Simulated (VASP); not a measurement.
# Tm3F (Pmn2_1) in VASP: single point with PBE

Aim: the single point of Tm3F with PBE.

Program: VASP 6.6.1. These are calculated values, not measurements. Logs are shortened: lines on timing, memory, paths and dates and some standing lists are left out, and cuts for length are marked.

**1. The cell of the first run**

The typed cell holds 8 atoms: a = 3.520 Å, b = 3.534 Å, c = 16.920 Å, α = 90.00°, β = 90.00°, γ = 90.00°.

**2. Single point, PBE**

Contents of INCAR:

```
PREC = Accurate
ENCUT = 600
EDIFF = 1E-6
ISMEAR = 0
SIGMA = 0.1
LREAL = False
LASPH = True
NELM = 200
ALGO = Normal
ISIF = 2
LWAVE = False
LCHARG = False
GGA = PE
NBANDS = 44
GGA_COMPAT = False
LMAXMIX = 6
```

Contents of KPOINTS:

```
regular mesh
0
Gamma
  10 10 4
```

Contents of POSCAR:

```
Tm3F
1.0
    3.5203654946      0.0000000000      0.0000000000
    0.0000000000      3.5340428935      0.0000000000
    0.0000000000      0.0000000000     16.9204758371
Tm F
6 2
Direct
    0.5000000000      0.5004024932      0.2527877309
    0.0000000000      0.4995975068      0.7527877309
    0.0000000000      0.0003961345      0.3985011905
    0.5000000000      0.9996038655      0.8985011905
    0.0000000000      0.0003693181      0.1147817446
    0.5000000000      0.9996306819      0.6147817446
    0.0000000000      0.9998506288      0.9837376162
    0.5000000000      0.0001493712      0.4837376162
```

Potentials or basis: VASP PAW PBE potentials, release 64 (Tm_3, F), 4f in core.

Launch:

```sh
$ cat potpaw_PBE.64/Tm_3/POTCAR potpaw_PBE.64/F/POTCAR > POTCAR
$ mpirun -np 1 vasp_std > vasp.out
```

OUTCAR:

```text
PREC = Accurate
   ENCUT = 600
   EDIFF = 1E-6
   ISMEAR = 0
   LREAL = False
   LASPH = True
   NELM = 200
   ISIF = 2
   GGA = PE

 ion  position               nearest neighbor table
   1  0.500  0.500  0.253-   5 3.42   5 3.42   5 3.42   5 3.42   3 3.51   3 3.51   3 3.51   3 3.51

   2  0.000  0.500  0.753-   6 3.42   6 3.42   6 3.42   6 3.42   4 3.51   4 3.51   4 3.51   4 3.51

   3  0.000  0.000  0.399-   8 2.28   8 2.28   1 3.51   1 3.51   1 3.51   1 3.51
   4  0.500  1.000  0.899-   7 2.28   7 2.28   2 3.51   2 3.51   2 3.51   2 3.51
   5  0.000  0.000  0.115-   7 2.22   1 3.42   1 3.42   1 3.42   1 3.42
   6  0.500  1.000  0.615-   8 2.22   2 3.42   2 3.42   2 3.42   2 3.42
   7  0.000  1.000  0.984-   5 2.22   4 2.28   4 2.28
   8  0.500  0.000  0.484-   6 2.22   3 2.28   3 2.28

  LATTYP: Found a simple orthorhombic cell.
 ALAT       =     3.5203654946
 B/A-ratio  =     1.0038852213
 C/A-ratio  =     4.8064542909

  Lattice vectors:

 A1 = (   3.5203654946,   0.0000000000,   0.0000000000)
 A2 = (   0.0000000000,   3.5340428935,   0.0000000000)
 A3 = (   0.0000000000,   0.0000000000,  16.9204758371)

Analysis of symmetry for initial positions (statically):
=====================================================================
 Subroutine PRICEL returns:
 Original cell was already a primitive cell.

 Routine SETGRP: Setting up the symmetry group for a
 simple orthorhombic supercell.

 Subroutine GETGRP returns: Found  4 space group operations
 (whereof  2 operations were pure point group operations)
 out of a pool of  8 trial point group operations.

The static configuration has the point symmetry C_1h.
 The point group associated with its full space group is C_2v.

Analysis of symmetry for dynamics (positions and initial velocities):
=====================================================================
 Subroutine PRICEL returns:
 Original cell was already a primitive cell.

 Routine SETGRP: Setting up the symmetry group for a
 simple orthorhombic supercell.

 Subroutine GETGRP returns: Found  4 space group operations
 (whereof  2 operations were pure point group operations)
 out of a pool of  8 trial point group operations.

The dynamic configuration has the point symmetry C_1h.
 The point group associated with its full space group is C_2v.

 Subroutine INISYM returns: Found  4 space group operations
 (whereof  2 operations are pure point group operations),
 and found     1 'primitive' translations

----------------------------------------------------------------------------------------

                                     Primitive cell

  volume of cell :     210.5097

  direct lattice vectors                    reciprocal lattice vectors
     3.520365495  0.000000000  0.000000000     0.284061414  0.000000000  0.000000000
     0.000000000  3.534042894  0.000000000     0.000000000  0.282962044  0.000000000
     0.000000000  0.000000000 16.920475837     0.000000000  0.000000000  0.059099993

  length of vectors
     3.520365495  3.534042894 16.920475837     0.284061414  0.282962044  0.059099993

  position of ions in fractional coordinates (direct lattice)
     0.500000000  0.500402493  0.252787731
     0.000000000  0.499597507  0.752787731
     0.000000000  0.000396135  0.398501190
     0.500000000  0.999603865  0.898501190
     0.000000000  0.000369318  0.114781745
     0.500000000  0.999630682  0.614781745
     0.000000000  0.999850629  0.983737616
     0.500000000  0.000149371  0.483737616

  ion indices of the primitive-cell ions
   primitive index   ion index
                 1           1
                 2           2
                 3           3
                 4           4
                 5           5
                 6           6
                 7           7
                 8           8

----------------------------------------------------------------------------------------

 KPOINTS: regular mesh

Automatic generation of k-mesh.
 Grid dimensions read from file:
 generate k-points for:   10   10    4

 Generating k-lattice:

  Cartesian coordinates                     Fractional coordinates (reciprocal lattice)
     0.028406141  0.000000000  0.000000000     0.100000000  0.000000000  0.000000000
     0.000000000  0.028296204  0.000000000     0.000000000  0.100000000  0.000000000
     0.000000000  0.000000000  0.014774998     0.000000000  0.000000000  0.250000000

  Length of vectors
     0.028406141  0.028296204  0.014774998

  Shift w.r.t. Gamma in fractional coordinates (k-lattice)
     0.000000000  0.000000000  0.000000000

 Subroutine IBZKPT returns following result:
 ===========================================

 Found    108 irreducible k-points:

 Following reciprocal coordinates:
            Coordinates               Weight
  0.000000  0.000000  0.000000      1.000000
  0.100000  0.000000  0.000000      2.000000
  0.200000  0.000000  0.000000      2.000000
  0.300000  0.000000  0.000000      2.000000
  0.400000  0.000000  0.000000      2.000000
  0.500000  0.000000  0.000000      1.000000
[... 16 lines left out ...]
  0.400000  0.300000  0.000000      4.000000
  0.500000  0.300000  0.000000      2.000000
 [... further k-points ...]
   k-points           NKPTS =    108   k-points in BZ     NKDIM =    108   number of bands    NBANDS=     44
   number of dos      NEDOS =    301   number of ions     NIONS =      8
   total plane-waves  NPLWV = 109760
   dimension x,y,z NGX =    28 NGY =   28 NGZ =  140
   dimension x,y,z NGXF=    56 NGYF=   56 NGZF=  280
   ions per type =               6   2
   NGX,Y,Z   is equivalent  to a cutoff of  13.22, 13.17, 13.76 a.u.
   NGXF,Y,Z  is equivalent  to a cutoff of  26.45, 26.34, 27.51 a.u.
 SYSTEM =  unknown system
   PREC   = accura    normal or accurate (medium, high low for compatibility)
   ISTART =      0    job   : 0-new  1-cont  2-samecut
   ICHARG =      2    charge: 1-file 2-atom 10-const
   ISPIN  =      1    spin polarized calculation?
   LNONCOLLINEAR =      F non collinear calculations
   LSORBIT =      F    spin-orbit coupling
   LASPH  =      T    aspherical Exc in radial PAW
   ENCUT  =  600.0 eV  44.10 Ry    6.64 a.u.   7.03  7.06 33.79*2*pi/ulx,y,z
   NELM   =    200;   NELMIN=  2; NELMDL= -5     # of ELM steps
   EDIFF  = 0.1E-05   stopping-criterion for ELM
   LREAL  =      F    real-space projection
   EDIFFG = 0.1E-04   stopping-criterion for IOM
   NSW    =      0    number of steps for IOM
   IBRION =     -1    ionic relax: 0-MD 1-quasi-New 2-CG
   NFREE  =      0    steps in history (QN), initial steepest desc. (CG)
   ISIF   =      2    stress and relaxation
   ISYM   =      2    0-nonsym 1-usesym 2-fastsym
   POTIM  = 0.5000    time-step for ionic-motion
   TEBEG  =    0.0;   TEEND  =   0.0 temperature during run
   PSTRESS=    0.0 pullay stress
   NELECT =      68.0000    total number of electrons
   NUPDOWN=      -1.0000    fix difference up-down
   EMIN   =  10.00;   EMAX   =-10.00  energy-range for DOS
   EFERMI =   0.00;   METHOD = LEGACY
   ISMEAR =     0;   SIGMA  =   0.10  broadening in eV -4-tet -1-fermi 0-gaus
   EFERMI_NEDOS =   21; number of points for ismear=-14 and -15
   IALGO  =     38    algorithm
   IMIX   =      4    mixing-type and parameters
     AMIX     =   0.40;   BMIX     =  1.00
     AMIX_MAG =   1.60;   BMIX_MAG =  1.00
  volume/ion in A,a.u.               =      26.31       177.57
  Fermi-wavevector in a.u.,A,eV,Ry     =   1.123278  2.122687 17.167185  1.261753
  Thomas-Fermi vector in A             =   2.259943
   LORBIT       =      0    0 simple, 1 ext, 2 COOP (PROOUT), +10 PAW based schemes
   GGA     = PE    functional components
   LHFCALC =     F    Hartree Fock is set to
   AEXX    =    0.0000 exact exchange contribution
   IVDW    =     0    specifies the selected vdW correction
   LEPSILON=     F    determine dielectric tensor
   LRPA    =     F    only Hartree local field effects (RPA)
 non-spin polarized calculation
 Gauss-broadening in eV      SIGMA  =   0.10
  energy-cutoff  :      600.00
  volume of cell :      210.51
 maximum number of plane-waves:      7080
   NGX = 15   NGY = 15   NGZ = 67

 number of electron      68.0000014 magnetization

 Free energy of the ion-electron system (eV)
  ---------------------------------------------------
  ext. energy  EPLUGINS =         0.00000000
  ---------------------------------------------------
  free energy    TOTEN  =       -39.74687832 eV

  energy without entropy =      -39.69996763  energy(sigma->0) =      -39.72342297

 E-fermi :   2.9497     XC(G=0):  -9.5409

 val. band max:        2.9469857580   @ k =   0.3000   0.4000   0.2500
 cond. band min:       2.9501368756   @ k =   0.3000   0.4000   0.5000
 fundamental gap:      0.0031511176
 Fermi energy:         2.9497266945

 k-point     1 :       0.0000    0.0000    0.0000
  band No.  band energies     occupation
      1     -24.5277      2.00000
      2     -24.5253      2.00000
      3     -23.2316      2.00000
      4     -23.2314      2.00000
      5     -23.1897      2.00000
      6     -23.1651      2.00000
[... 36 lines left out ...]
     43       5.3871      0.00000
     44       5.3950      0.00000

 k-point     2 :       0.1000    0.0000    0.0000
  band No.  band energies     occupation
      1     -24.5372      2.00000
      2     -24.5361      2.00000
      3     -23.2816      2.00000
      4     -23.2777      2.00000
      5     -23.1676      2.00000
      6     -23.1572      2.00000
[... 36 lines left out ...]
     43       5.3249      0.00000
     44       5.3253      0.00000

 k-point     3 :       0.2000    0.0000    0.0000
  band No.  band energies     occupation
      1     -24.5718      2.00000
      2     -24.5703      2.00000
      3     -23.3479      2.00000
      4     -23.3476      2.00000
      5     -23.1609      2.00000
      6     -23.1553      2.00000
[... 976 lines left out ...]
     43       4.8168      0.00000
     44       4.9083      0.00000

 k-point    24 :       0.5000    0.3000    0.0000
  band No.  band energies     occupation
      1     -24.6846      2.00000
      2     -24.6846      2.00000
      3     -23.3228      2.00000
      4     -23.3228      2.00000
      5     -23.2686      2.00000
      6     -23.2686      2.00000
[... 36 lines left out ...]
     43       4.9019      0.00000
     44       4.9019      0.00000

 [... further k-points ...]

------------------------ aborting loop because EDIFF is reached ----------------------------------------

  FORCE on cell =-STRESS in cart. coord.  units (eV):
  Direction    XX          YY          ZZ          XY          YZ          ZX
  --------------------------------------------------------------------------------------
  -------------------------------------------------------------------------------------
  Total        0.7883378      0.4164819      1.0158765      0.0000000      0.0000000      0.0000000
  in kB        5.9999935      3.1698200      7.7317773      0.0000000      0.0000000      0.0000000
  external PRESSURE =       5.6338636 kB  Pullay stress =       0.0000000 kB

 VOLUME and BASIS-vectors are now :
 -----------------------------------------------------------------------------
  energy-cutoff  :      600.00
  volume of cell :      210.51
      direct lattice vectors                 reciprocal lattice vectors
     3.520365495  0.000000000  0.000000000     0.284061414  0.000000000  0.000000000
     0.000000000  3.534042894  0.000000000     0.000000000  0.282962044  0.000000000
     0.000000000  0.000000000 16.920475837     0.000000000  0.000000000  0.059099993

 POSITION                                       TOTAL-FORCE (eV/Angst)
 -----------------------------------------------------------------------------------
      1.76018      1.76844      4.27729         0.000000     -0.000121      0.006161
      0.00000      1.76560     12.73753         0.000000      0.000121      0.006161
      0.00000      0.00140      6.74283         0.000000     -0.000455     -0.027066
      1.76018      3.53264     15.20307         0.000000      0.000455     -0.027066
      0.00000      0.00131      1.94216         0.000000      0.000057      0.051848
      1.76018      3.53274     10.40240         0.000000     -0.000057      0.051848
      0.00000      3.53352     16.64531         0.000000     -0.000289     -0.030943
      1.76018      0.00053      8.18507         0.000000      0.000289     -0.030943
 -----------------------------------------------------------------------------------
    total drift:                               -0.000000      0.000000     -0.000348

  FREE ENERGIE OF THE ION-ELECTRON SYSTEM (eV)
  ---------------------------------------------------
  free  energy   TOTEN  =       -39.7468783154 eV

  energy  without entropy=      -39.6999676282  energy(sigma->0) =      -39.72342297
```

Run time: 17 min. Hardware: 1 thread of Intel Xeon Platinum 8488C (Sapphire Rapids), shared host; peak memory 0.95 GiB.

Results:

- Free energy: -39.7469 eV
- Pressure: 0.6 GPa
- Largest force: 0.052 eV/Å
- Band gap on the k mesh: zero (bands 34 and 35 overlap by 0.78 eV)

Forces in eV/Å, atoms in the order of the input:
```
Tm   0.000  0.000  0.006
Tm   0.000  0.000  0.006
Tm   0.000  0.000 -0.027
Tm   0.000  0.000 -0.027
Tm   0.000  0.000  0.052
Tm   0.000  0.000  0.052
F    0.000  0.000 -0.031
F    0.000  0.000 -0.031
```

Caveat: spin-orbit coupling is left out, which moves the levels of the heavy elements; the 4f electrons are frozen in the core, so they carry no moment and show no levels; the run has no spin polarisation.
